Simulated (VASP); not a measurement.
**Ni: density of states with LDA**

Crystal: Ni.

```xyz
1
Lattice="-1.3837 1.3837 1.3837 1.3837 -1.3837 1.3837 1.3837 1.3837 -1.3837" Properties=species:S:1:pos:R:3 pbc="T T T"
Ni    0.0000    0.0000    0.0000
```

* Program: VASP 6.6.1
* Task: density of states
* Functional: LDA
* Potentials or basis: VASP PAW LDA potentials, release 64 (Ni)
* Cutoff: 520 eV
* k mesh: 17 × 17 × 17
* Occupations: fermi-dirac, width 0.05 eV
* Spin: no spin polarisation
* Dipole correction: no
* k mesh for the DOS: 26 × 26 × 26
* Occupations for the DOS: tetrahedron
* Further INCAR settings: ALGO = Normal; EDIFF = 1e-06

```json
{"Valence electrons inside the program's atomic spheres": "Ni 9.37"}
```

Levels at points of the mesh, in eV from the Fermi level:
```tsv
k point	band 1	band 2	band 3	band 4	band 5	band 6	band 7	band 8	band 9
(0.00, 0.00, 0.00)	-8.96	-1.98	-1.98	-1.98	-0.55	-0.55	26.84	26.84	26.84
(0.50, 0.00, 0.00)	-4.50	-2.96	-0.61	-0.38	0.35	0.42	6.94	19.44	20.43
(0.50, 0.50, 0.50)	-4.07	-4.07	0.18	0.18	0.18	10.00	10.00	10.00	16.20
```

Wall time 46 s on 1 thread of Intel(R) Xeon(R) Platinum 8488C (Sapphire Rapids) (shared host), peak memory 0.19 GiB.

Caveat: the run has no spin polarisation. Spin polarisation is off, so any magnetic state and its effect on volume and gap are missing.
